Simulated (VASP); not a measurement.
# Sn (Fd-3m) in VASP: further runs

The runs below take Sn through relaxation of cell and atoms, with PBE.

Program: VASP 6.6.1. These are calculated values, not measurements. Logs are shortened: lines on timing, memory, paths and dates and some standing lists are left out, and cuts for length are marked.

## (1) The cell of the first run

It takes space group Fd-3m (No. 227, cubic). Conventional cell: a = 4.542 Å, b = 4.542 Å, c = 4.542 Å, α = 90.00°, β = 90.00°, γ = 90.00°. Within 2.6 Å of Sn (site symmetry -43m) lie 4 Sn at 1.97 Å.

This isn't the form of Sn at room conditions, which is tetragonal (white tin).

## (2) Relaxation of cell and atoms, PBE, target pressure 370 GPa, at which the enthalpy is minimised

File INCAR:

```
SYSTEM = Sn
ALGO = Normal
EDIFF = 1E-6
EDIFFG = -0.005
ENCUT = 600
GGA = PE
IBRION = 2
ISIF = 3
ISMEAR = -1
LASPH = .TRUE.
LCHARG = .FALSE.
LREAL = .FALSE.
LWAVE = .FALSE.
NELM = 80
NSW = 60
PREC = Accurate
PSTRESS = 3700.0
SIGMA = 0.1
```

File KPOINTS:

```
k-points
0
G
  14 14 14
  0 0 0
```

File POSCAR:

```
Sn
1.0
    0.0000000000      2.2711983725      2.2711983725
    2.2711983725      0.0000000000      2.2711983725
    2.2711983725      2.2711983725      0.0000000000
Sn
2
Direct
   -0.1250000000     -0.1250000000     -0.1250000000
    0.1250000000      0.1250000000      0.1250000000
```

Potentials or basis: VASP PAW PBE potentials, release 64 (Sn_d).

On the command line:

```sh
$ cat potpaw_PBE.64/Sn_d/POTCAR > POTCAR
$ mpirun -np 1 vasp_std > vasp.out
```

OUTCAR:

```text
SYSTEM = Sn
   EDIFF = 1E-6
   EDIFFG = -0.005
   ENCUT = 600
   GGA = PE
   IBRION = 2
   ISIF = 3
   ISMEAR = -1
   LASPH = .TRUE.
   LREAL = .FALSE.
   NELM = 80
   NSW = 60
   PREC = Accurate
   PSTRESS = 3700.0

 ion  position               nearest neighbor table
   1  0.875  0.875  0.875-   2 1.97   2 1.97   2 1.97   2 1.97
   2  0.125  0.125  0.125-   1 1.97   1 1.97   1 1.97   1 1.97

  LATTYP: Found a face centered cubic cell.
 ALAT       =     4.5423967450

  Lattice vectors:

 A1 = (   0.0000000000,   2.2711983725,   2.2711983725)
 A2 = (   2.2711983725,   0.0000000000,   2.2711983725)
 A3 = (   2.2711983725,   2.2711983725,   0.0000000000)

Analysis of symmetry for initial positions (statically):
=====================================================================
 Subroutine PRICEL returns:
 Original cell was already a primitive cell.

 Routine SETGRP: Setting up the symmetry group for a
 face centered cubic supercell.

 Subroutine GETGRP returns: Found 48 space group operations
 (whereof 12 operations were pure point group operations)
 out of a pool of 48 trial point group operations.

The static configuration has the point symmetry D_3d.
 The point group associated with its full space group is O_h .

Analysis of symmetry for dynamics (positions and initial velocities):
=====================================================================
 Subroutine PRICEL returns:
 Original cell was already a primitive cell.

 Routine SETGRP: Setting up the symmetry group for a
 face centered cubic supercell.

 Subroutine GETGRP returns: Found 48 space group operations
 (whereof 12 operations were pure point group operations)
 out of a pool of 48 trial point group operations.

The dynamic configuration has the point symmetry D_3d.
 The point group associated with its full space group is O_h .

 Subroutine INISYM returns: Found 48 space group operations
 (whereof 12 operations are pure point group operations),
 and found     1 'primitive' translations

----------------------------------------------------------------------------------------

                                     Primitive cell

  volume of cell :      23.4312

  direct lattice vectors                    reciprocal lattice vectors
     0.000000000  2.271198372  2.271198372    -0.220148097  0.220148097  0.220148097
     2.271198372  0.000000000  2.271198372     0.220148097 -0.220148097  0.220148097
     2.271198372  2.271198372  0.000000000     0.220148097  0.220148097 -0.220148097

  length of vectors
     3.211959541  3.211959541  3.211959541     0.381307689  0.381307689  0.381307689

  position of ions in fractional coordinates (direct lattice)
     0.875000000  0.875000000  0.875000000
     0.125000000  0.125000000  0.125000000

  ion indices of the primitive-cell ions
   primitive index   ion index
                 1           1
                 2           2

----------------------------------------------------------------------------------------

 KPOINTS: k-points

Automatic generation of k-mesh.
 Grid dimensions read from file:
 generate k-points for:   14   14   14

 Generating k-lattice:

  Cartesian coordinates                     Fractional coordinates (reciprocal lattice)
    -0.015724864  0.015724864  0.015724864     0.071428571  0.000000000  0.000000000
     0.015724864 -0.015724864  0.015724864     0.000000000  0.071428571  0.000000000
     0.015724864  0.015724864 -0.015724864     0.000000000  0.000000000  0.071428571

  Length of vectors
     0.027236264  0.027236264  0.027236264

  Shift w.r.t. Gamma in fractional coordinates (k-lattice)
     0.000000000  0.000000000  0.000000000

 Subroutine IBZKPT returns following result:
 ===========================================

 Found    104 irreducible k-points:

 Following reciprocal coordinates:
            Coordinates               Weight
  0.000000  0.000000  0.000000      1.000000
  0.071429  0.000000  0.000000      8.000000
  0.142857  0.000000  0.000000      8.000000
  0.214286  0.000000  0.000000      8.000000
  0.285714  0.000000  0.000000      8.000000
  0.357143  0.000000  0.000000      8.000000
[... 16 lines left out ...]
  0.214286  0.142857  0.000000     24.000000
  0.285714  0.142857  0.000000     24.000000
 [... further k-points ...]
   k-points           NKPTS =    104   k-points in BZ     NKDIM =    104   number of bands    NBANDS=     18
   number of dos      NEDOS =    301   number of ions     NIONS =      2
   total plane-waves  NPLWV =  21952
   dimension x,y,z NGX =    28 NGY =   28 NGZ =   28
   dimension x,y,z NGXF=    56 NGYF=   56 NGZF=   56
   ions per type =               2
   NGX,Y,Z   is equivalent  to a cutoff of  14.49, 14.49, 14.49 a.u.
   NGXF,Y,Z  is equivalent  to a cutoff of  28.98, 28.98, 28.98 a.u.
 SYSTEM =  Sn
   PREC   = accura    normal or accurate (medium, high low for compatibility)
   ISTART =      0    job   : 0-new  1-cont  2-samecut
   ICHARG =      2    charge: 1-file 2-atom 10-const
   ISPIN  =      1    spin polarized calculation?
   LNONCOLLINEAR =      F non collinear calculations
   LSORBIT =      F    spin-orbit coupling
   LASPH  =      T    aspherical Exc in radial PAW
   ENCUT  =  600.0 eV  44.10 Ry    6.64 a.u.   6.42  6.42  6.42*2*pi/ulx,y,z
   NELM   =     80;   NELMIN=  2; NELMDL= -5     # of ELM steps
   EDIFF  = 0.1E-05   stopping-criterion for ELM
   LREAL  =      F    real-space projection
   EDIFFG = -.5E-02   stopping-criterion for IOM
   NSW    =     60    number of steps for IOM
   IBRION =      2    ionic relax: 0-MD 1-quasi-New 2-CG
   NFREE  =      1    steps in history (QN), initial steepest desc. (CG)
   ISIF   =      3    stress and relaxation
   ISYM   =      2    0-nonsym 1-usesym 2-fastsym
   POTIM  = 0.5000    time-step for ionic-motion
   TEBEG  =    0.0;   TEEND  =   0.0 temperature during run
   PSTRESS= 3700.0 pullay stress
   NELECT =      28.0000    total number of electrons
   NUPDOWN=      -1.0000    fix difference up-down
   EMIN   =  10.00;   EMAX   =-10.00  energy-range for DOS
   EFERMI =   0.00;   METHOD = LEGACY
   ISMEAR =    -1;   SIGMA  =   0.10  broadening in eV -4-tet -1-fermi 0-gaus
   EFERMI_NEDOS =   21; number of points for ismear=-14 and -15
   IALGO  =     38    algorithm
   IMIX   =      4    mixing-type and parameters
     AMIX     =   0.40;   BMIX     =  1.00
     AMIX_MAG =   1.60;   BMIX_MAG =  1.00
  volume/ion in A,a.u.               =      11.72        79.06
  Fermi-wavevector in a.u.,A,eV,Ry     =   1.737250  3.282927 41.062917  3.018039
  Thomas-Fermi vector in A             =   2.810510
   LORBIT       =      0    0 simple, 1 ext, 2 COOP (PROOUT), +10 PAW based schemes
   GGA     = PE    functional components
   LHFCALC =     F    Hartree Fock is set to
   AEXX    =    0.0000 exact exchange contribution
   IVDW    =     0    specifies the selected vdW correction
   LEPSILON=     F    determine dielectric tensor
   LRPA    =     F    only Hartree local field effects (RPA)
 conjugate gradient relaxation of ions
 non-spin polarized calculation
  energy-cutoff  :      600.00
  volume of cell :       23.43
 maximum number of plane-waves:       801
 NGX is ok and might be reduce to    28

--------------------------------------- Ionic step        1  -------------------------------------------

 number of electron      28.0000005 magnetization

 Free energy of the ion-electron system (eV)
  ---------------------------------------------------
  ext. energy  EPLUGINS =         0.00000000
  ---------------------------------------------------
  free energy    TOTEN  =        24.78052858 eV

  energy without entropy =       24.79820516  energy(sigma->0) =       24.78936687

------------------------ aborting loop because EDIFF is reached ----------------------------------------

  FORCE on cell =-STRESS in cart. coord.  units (eV):
  Direction    XX          YY          ZZ          XY          YZ          ZX
  --------------------------------------------------------------------------------------
  -------------------------------------------------------------------------------------
  Total       87.4822714     87.4822714     87.4822714      0.0000000     -0.0000000      0.0000000
  in kB     5981.8488111   5981.8488111   5981.8488111      0.0000000     -0.0000000      0.0000000
  external PRESSURE =    2281.8488111 kB  Pullay stress =    3700.0000000 kB
[... 23 lines left out ...]
  enthalpy is  TOTEN    =        78.8916260514 eV   P V=       54.1110974667

--------------------------------------- Ionic step        2  -------------------------------------------

 number of electron      27.9999874 magnetization

 E-fermi :   0.4768     XC(G=0):  -6.1949

 val. band max:        0.4761169131   @ k =   0.4286   0.0714   0.0000
 cond. band min:       0.4969220134   @ k =  -0.2857   0.0714   0.0000
 fundamental gap:      0.0208051003
 Fermi energy:         0.4767530421

 k-point     1 :       0.0000    0.0000    0.0000
  band No.  band energies     occupation
      1     -21.0707      2.00000
      2     -21.0707      2.00000
      3     -21.0707      2.00000
      4     -21.0491      2.00000
      5     -21.0491      2.00000
      6     -21.0016      2.00000
[... 10 lines left out ...]
     17       2.2597      0.00000
     18       2.2598      0.00000
[... 466 lines left out ...]
      2     -21.0908      2.00000
      3     -21.0864      2.00000
      4     -21.0862      2.00000
      5     -21.0727      2.00000
      6     -21.0707      2.00000
[... 10 lines left out ...]
     17       3.0949      0.00000
     18       3.1954      0.00000

 [... further k-points ...]
[... 5 lines left out ...]
  --------------------------------------------------------------------------------------
  -------------------------------------------------------------------------------------
  Total      -19.7417985    -19.7417985    -19.7417985      0.0000000      0.0000000     -0.0000000
  in kB     -229.5628016   -229.5628016   -229.5628016      0.0000000      0.0000000     -0.0000000
  external PRESSURE =   -3929.5628016 kB  Pullay stress =    3700.0000000 kB
[... 137 lines left out ...]
  enthalpy is  TOTEN    =        76.4260779257 eV   P V=       62.9205866927

--------------------------------------- Ionic step        6  -------------------------------------------

 number of electron      28.0000007 magnetization

 Free energy of the ion-electron system (eV)
  ---------------------------------------------------
  ext. energy  EPLUGINS =         0.00000000
  ---------------------------------------------------
  free energy    TOTEN  =        13.50543014 eV

  energy without entropy =       13.51852693  energy(sigma->0) =       13.51197853

 E-fermi :  21.4970     XC(G=0): -13.7635

 val. band max:       21.4551598743   @ k =  -0.4286   0.3571   0.0000
 cond. band min:      21.5233311476   @ k =   0.3571   0.2857   0.0000
 fundamental gap:      0.0681712734
 Fermi energy:        21.4969608395

 k-point     1 :       0.0000    0.0000    0.0000
  band No.  band energies     occupation
      1      -5.8240      2.00000
      2      -5.8240      2.00000
      3      -5.8240      2.00000
      4      -5.6744      2.00000
      5      -5.6744      2.00000
      6      -3.1819      2.00000
[... 10 lines left out ...]
     17      24.0450      0.00000
     18      26.6755      0.00000
[... 466 lines left out ...]
      2      -5.9890      2.00000
      3      -5.8724      2.00000
      4      -5.3086      2.00000
      5      -4.9254      2.00000
      6      -3.9900      2.00000
[... 10 lines left out ...]
     17      28.3073      0.00000
     18      28.6489      0.00000

 [... further k-points ...]
[... 5 lines left out ...]
  --------------------------------------------------------------------------------------
  -------------------------------------------------------------------------------------
  Total       62.9233415     62.9233415     62.9233415     -0.0000000      0.0000000      0.0000000
  in kB     3700.1584675   3700.1584675   3700.1584675     -0.0000000      0.0000000      0.0000000
  external PRESSURE =       0.1584675 kB  Pullay stress =    3700.0000000 kB
[... 17 lines left out ...]
  FREE ENERGIE OF THE ION-ELECTRON SYSTEM (eV)
  ---------------------------------------------------
  free  energy   TOTEN  =        13.5054301350 eV

  energy  without entropy=       13.5185269335  energy(sigma->0) =       13.51197853

  enthalpy is  TOTEN    =        76.4260767912 eV   P V=       62.9206466561

 reached required accuracy - stopping structural energy minimisation
```

Wall time 5 min (1 thread of Oxide Virtual Turin-like, shared host); peak memory 0.16 GiB.

Results:

- Free energy: 13.5054 eV
- Relaxed volume: 13.62 Å³/atom
- Relaxed cell: a = 3.378 Å, b = 3.378 Å, c = 3.378 Å, α = 60.00°, β = 60.00°, γ = 60.00°
- Space group after relaxing (to 0.1 Å): Fd-3m (No. 227)
- Energy change on relaxing (the run minimises the enthalpy): -5637.6 meV/atom
- Ionic steps: 6
- Pressure after relaxing: 370.0 GPa
- Band gap on the k mesh: zero (bands 14 and 15 overlap by 2.43 eV)

The path:
| step | energy change (eV) | largest force (eV/Å) | pressure (GPa) | volume (Å³) |
| --- | --- | --- | --- | --- |
| 1 | 0.0000 | 0.0000 | 598.18 | 23.43 |
| 2 | -28.6002 | 0.0000 | -22.96 | 137.78 |
| 3 | -14.7277 | 0.0000 | 304.05 | 28.89 |
| 4 | -11.5912 | 0.0000 | 363.89 | 27.38 |
| 5 | -11.2750 | 0.0000 | 370.14 | 27.25 |
| 6 | -11.2751 | 0.0000 | 370.02 | 27.25 |

Final structure:
```yaml
crystal:
  lattice:
    - [0.00000, 2.38831, 2.38831]
    - [2.38831, 0.00000, 2.38831]
    - [2.38831, 2.38831, 0.00000]
  atoms:
    - { symbol: Sn, position: [0.87500, 0.87500, 0.87500] }
    - { symbol: Sn, position: [0.12500, 0.12500, 0.12500] }
```

Caveat: the cell is relaxed towards a set pressure, so the run minimises the enthalpy, not the energy; the volume moved by over 15 % at a fixed basis, so the end points are rough; spin-orbit coupling is left out, which moves the levels of the heavy elements.

## (3) Relaxation of cell and atoms, PBE, target pressure 370 GPa, at which the enthalpy is minimised

This run uses another cell than the first one, of 13.54 Å³/atom.

File INCAR:

```
PREC = Accurate
ENCUT = 600
EDIFF = 1E-6
ISMEAR = -1
SIGMA = 0.1
LREAL = F
LASPH = T
NELM = 60
ALGO = Normal
ISIF = 3
LWAVE = F
LCHARG = F
GGA = PE
IBRION = 2
NSW = 32
EDIFFG = -0.005
PSTRESS = 3700.0
```

File KPOINTS:

```
Automatic mesh
0
Gamma
  14 14 14
```

File POSCAR:

```
Sn
1.0
    0.0000000000      2.3835289434      2.3835289434
    2.3835289434      0.0000000000      2.3835289434
    2.3835289434      2.3835289434      0.0000000000
Sn
2
Direct
   -0.1250000000     -0.1250000000     -0.1250000000
    0.1250000000      0.1250000000      0.1250000000
```

Potentials or basis: VASP PAW PBE potentials, release 64 (Sn_d).

On the command line:

```sh
$ cat potpaw_PBE.64/Sn_d/POTCAR > POTCAR
$ mpirun -np 1 vasp_std > vasp.out
```

Run time: 2.9 min. Hardware: 1 thread of Oxide Virtual Turin-like, shared host; peak memory 0.17 GiB.

Results (log left out):

* Free energy: 13.4973 eV
* Relaxed volume: 13.62 Å³/atom
* Relaxed cell: a = 3.378 Å, b = 3.378 Å, c = 3.378 Å, α = 60.00°, β = 60.00°, γ = 60.00°
* Space group after relaxing (to 0.1 Å): Fd-3m (No. 227)
* Energy change on relaxing (the run minimises the enthalpy): -193.4 meV/atom
* Ionic steps: 4
* Pressure after relaxing: 370.1 GPa
* Band gap on the k mesh: zero (bands 14 and 15 overlap by 2.43 eV)

Step by step:
| step | energy change (eV) | largest force (eV/Å) | pressure (GPa) | volume (Å³) |
| --- | --- | --- | --- | --- |
| 1 | 0.0000 | 0.0000 | 377.54 | 27.08 |
| 2 | -5.2259 | 0.0000 | 278.32 | 29.66 |
| 3 | -0.4069 | 0.0000 | 369.61 | 27.26 |
| 4 | -0.3868 | 0.0000 | 370.05 | 27.25 |

Final structure:
```yaml
crystal:
  lattice:
    - [0.00000, 2.38838, 2.38838]
    - [2.38838, 0.00000, 2.38838]
    - [2.38838, 2.38838, 0.00000]
  atoms:
    - { symbol: Sn, position: [0.87500, 0.87500, 0.87500] }
    - { symbol: Sn, position: [0.12500, 0.12500, 0.12500] }
```

Levels at points of the mesh, in eV from the Fermi level:
| k point | band 10 | band 11 | band 12 | band 13 | band 14 | band 15 | band 16 | band 17 | band 18 |
| --- | --- | --- | --- | --- | --- | --- | --- | --- | --- |
| (0.00, 0.00, 0.00) | -23.93 | -20.21 | 1.95 | 1.95 | 1.95 | 2.55 | 2.55 | 2.55 | 4.83 |
| (0.50, 0.00, 0.00) | -23.93 | -14.73 | -13.19 | -2.19 | -2.19 | 2.78 | 3.62 | 3.62 | 4.43 |
| (0.50, 0.50, 0.00) | -23.75 | -12.32 | -12.32 | -6.65 | -6.65 | -0.43 | -0.43 | 14.09 | 14.09 |

Caveat: the cell is relaxed towards a set pressure, so the run minimises the enthalpy, not the energy; spin-orbit coupling is left out, which moves the levels of the heavy elements.

The gap in the log of VASP goes by the Fermi energy; the results here count the filled bands.